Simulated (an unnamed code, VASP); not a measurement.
## Two plane-wave programs on Si3F

```
Si F
1.0
     6.10556    0.00000    0.00000
    -3.05278    5.28757    0.00000
     0.00000    0.00000    3.45868
Si F
6 2
Cartesian
  1.4389 1.5798 0.8647
  -0.6487 2.0360 2.5940
  4.0179 0.4562 0.8647
  1.6139 3.7078 2.5940
  3.7015 3.2515 0.8647
  -0.9652 4.8314 2.5940
  0.0000 3.5250 0.8647
  3.0528 1.7625 2.5940
```

Alike in both runs: task relaxation of cell and atoms; functional PBE; k mesh 3 × 3 × 6; occupations gaussian, width 0.1 eV; no spin polarisation.

|  | VASP | unnamed code |
| --- | --- | --- |
| version | VASP 6.6.1 | unnamed code |
| potentials or method | VASP PAW PBE potentials, release 64 (Si, F_h) | scalar-relativistic, plane waves, PAW |
| plane-wave cutoff (eV) | 1350 | 420 |
| valence electrons in the cell | 38 | 38 |

VASP gave:

| Property | Result |
| --- | --- |
| gap on the k mesh at the Fermi level, each at its own relaxed structure (eV) | none |
| relaxed volume (Å³/atom) | 13.99 |
| relaxed length of the cell vector where the two differ most in proportion (Å) | 4.366 |

Task: Estimate the unnamed code's values.

Result: gap on the k mesh at the Fermi level, each at its own relaxed structure (eV): none; relaxed volume (Å³/atom): 14.21; relaxed length of the cell vector where the two differ most in proportion (Å): 3.688.

A gap of «none» marks a metal or a gap that the smearing closes. One of these differences is far larger than is usual between the two programs; its cause wasn't traced.

The k mesh is coarse, so the values compare programs but aren't converged.

How long it took:

- unnamed code: 17 s of wall time on 1 thread of an Intel Xeon 6975P-C (Granite Rapids), started by `dft run input.yaml --threads 1 --pin off --max-ram 2560MiB --backend cpu --events-out ev --progress --plain --runs-dir out`.

Each run was timed once on a shared host, so it is rough. The unnamed code's time covers its whole relaxation, of 12 steps. The unnamed code was a development build. These times show the scale of the cost.
